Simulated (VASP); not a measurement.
Crystal: KCl.

```
K Cl
1.0
     3.77117    0.00000    0.00000
     0.00000    3.77117    0.00000
     0.00000    0.00000    3.77117
K Cl
1 1
Direct
  0.00000 0.00000 0.00000
  0.50000 0.50000 0.50000
```

Base run:

- Program: VASP 6.6.1
- Functional: PBE-based screened hybrid with 15 % exact exchange
- Potentials or basis: VASP PAW PBE potentials, release 64 (K_sv, Cl)
- Cutoff: 520 eV
- k mesh: 4 × 4 × 4
- Occupations: gaussian, width 0.01 eV
- Spin: no spin polarisation

Its results: band gap on the k mesh 5.68 eV (least direct gap 5.90 eV); pressure 0.9 GPa.

Question: The run is repeated on the same cell with these changes: functional from PBE-based screened hybrid with 15 % exact exchange to PBE-based screened hybrid with 20 % exact exchange; share of exact exchange from 0.15 to 0.2. What comes out?

Answer: Band gap on the k mesh 5.90 eV (least direct gap 6.12 eV); pressure 0.8 GPa.

Caveats: the structure was generated, so it needn't be the stable form of KCl; the PAW data sets were made with another functional, which shifts forces and pressure a little.

A k mesh can miss the band edges.

Of two timed runs behind this (inputs of 2 atoms), the shorter took 5.3 min of wall time and the longer 6.1 min, on one MPI rank of Intel Xeon Platinum 8259CL (Skylake/Cascade Lake). Launch command: `mpirun -np 1 vasp_std > vasp.out`. The hosts were shared, so the times are rough.
